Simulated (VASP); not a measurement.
Crystal: GePd.

```
Ge Pd
1.0
     3.17167    0.00000    0.00000
     0.00000    3.17167    0.00000
     0.00000    0.00000    3.17167
Ge Pd
1 1
Direct
  0.00000 0.00000 0.00000
  0.50000 0.50000 0.50000
```

Base run:

| Property | Result |
| --- | --- |
| Program | VASP 6.6.1 |
| Functional | BLYP |
| Potentials or basis | VASP PAW PBE potentials, release 64 (Ge_d, Pd) |
| Cutoff | 500 eV |
| k mesh | 8 × 8 × 8 |
| Occupations | fermi-dirac, width 0.05 eV |
| Spin | no spin polarisation |

Its results: band gap on the k mesh zero (bands 12 and 13 overlap by 4.25 eV); pressure 9.6 GPa.

Question: The run is repeated on the same cell with these changes: functional from BLYP to LDA; potentials or basis from VASP PAW PBE potentials, release 64 (Ge_d, Pd) to VASP PAW LDA potentials, release 64 (Ge_d, Pd). What comes out?

Answer: Band gap on the k mesh zero (bands 12 and 13 overlap by 3.99 eV); pressure -9.3 GPa.

Caveats: the cell stands under pressure (at least some runs); the PAW data sets were made with another functional, which shifts forces and pressure a little (at least some runs); the cell stands under tension (at least some runs).

Wall times with 2 atoms in the input: LDA single point, 10 s; BLYP single point, 22 s. They ran on one MPI rank of Intel Xeon 8481C. Launch command: `mpirun -np 1 vasp_std > vasp.out`. This isn't a like-for-like benchmark. The hosts were shared with other jobs.
